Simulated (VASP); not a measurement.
Input of a VASP 6.6.1 run:

The input INCAR:

```
SYSTEM = PbS
  ALGO = Normal
  EDIFF = 1E-8
  ENCUT = 400
  GGA = PE
  GGA_COMPAT = .FALSE.
  ISIF = 2
  ISMEAR = -1
  LASPH = .TRUE.
  LCHARG = .FALSE.
  LEFG = .TRUE.
  LREAL = .FALSE.
  LWAVE = .FALSE.
  NBANDS = 17
  NELM = 120
  PREC = Accurate
  SIGMA = 0.01
```

File KPOINTS:

```
k-points
0
G
  8 8 8
  0 0 0
```

The input POSCAR:

```
PbS
1.0
    0.0000000000      2.9074217034      3.0836000000
    2.9074217034      0.0000000000      3.0836000000
    2.9074217034      2.9074217034      0.0000000000
Pb S
1 1
Direct
    0.0000000000      0.0000000000      0.0000000000
    0.5000000000      0.5000000000      0.5000000000
```

Potentials or basis: VASP PAW PBE potentials, release 64 (Pb_d, S).

The run is started by

```console
$ cat potpaw_PBE.64/Pb_d/POTCAR potpaw_PBE.64/S/POTCAR > POTCAR
$ mpirun -np 1 vasp_std > vasp.out
```

Q: Predict the pressure.

A: 2.7 GPa.

Q: Predict the band gap on the k mesh.

A: 0.28 eV.

Stress tensor (GPa, compression positive):
```
 5.06  0.00  0.00
 0.00  5.06  0.00
 0.00  0.00 -1.90
```

Caveat: the stress differs along the axes, from -2 to 5 GPa; without QUAD_EFG the Cq values of the log hold for a quadrupole moment of 1 mb, not for the nuclei; spin-orbit coupling is left out, which moves the levels of the heavy elements. A k mesh can miss the band edges.

Time and hardware: the VASP run behind this (2 atoms in its input) took 41 s on one MPI rank of Intel Xeon Platinum 8375C (Ice Lake). The host was shared, so the time is rough.
